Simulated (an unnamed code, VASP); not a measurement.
**LiHF2: VASP beside the unnamed code**

```xyz
4
Lattice="1.4670 0.8470 4.3667 -1.4670 0.8470 4.3667 0.0000 -1.6939 4.3667" Properties=species:S:1:pos:R:3 pbc="T T T"
Li    0.0000    0.0000    0.0000
H     0.0000    0.0000    6.5500
F     0.0530    0.0530    5.4143
F     0.0530    0.0530    7.6858
```

Change from the starting cell: all F atoms moved +0.075 Å, as atom 3 along Cartesian [1 1 0].

Alike in both runs: task single point; functional PBEsol; k mesh 9 × 9 × 9; occupations gaussian, width 0.05 eV; no spin polarisation.

|  | VASP | unnamed code |
| --- | --- | --- |
| version | VASP 6.6.1 | unnamed code |
| potentials or method | VASP PAW PBE potentials, release 64 (Li_sv, H, F), cutoff 520 eV | scalar-relativistic, plane waves, PAW |
| valence electrons in the cell | 18 | 18 |

The unnamed code gave:

```
gap on the k mesh at the Fermi level (eV) : 8.28
least direct gap on the mesh (eV)         : 8.41
rms of the force components (eV/Å)        : 0.152
```

Task: Which values does VASP return?

Result: gap on the k mesh at the Fermi level (eV): 8.25; least direct gap on the mesh (eV): 8.38; rms of the force components (eV/Å): 0.154.

VASP's potentials were made for PBE, not for PBEsol. Atom by atom the forces differ by 0.024 eV/Å (rms over components).

Noted on VASP's run: the cutoff is short for stress, so the pressure is rough.
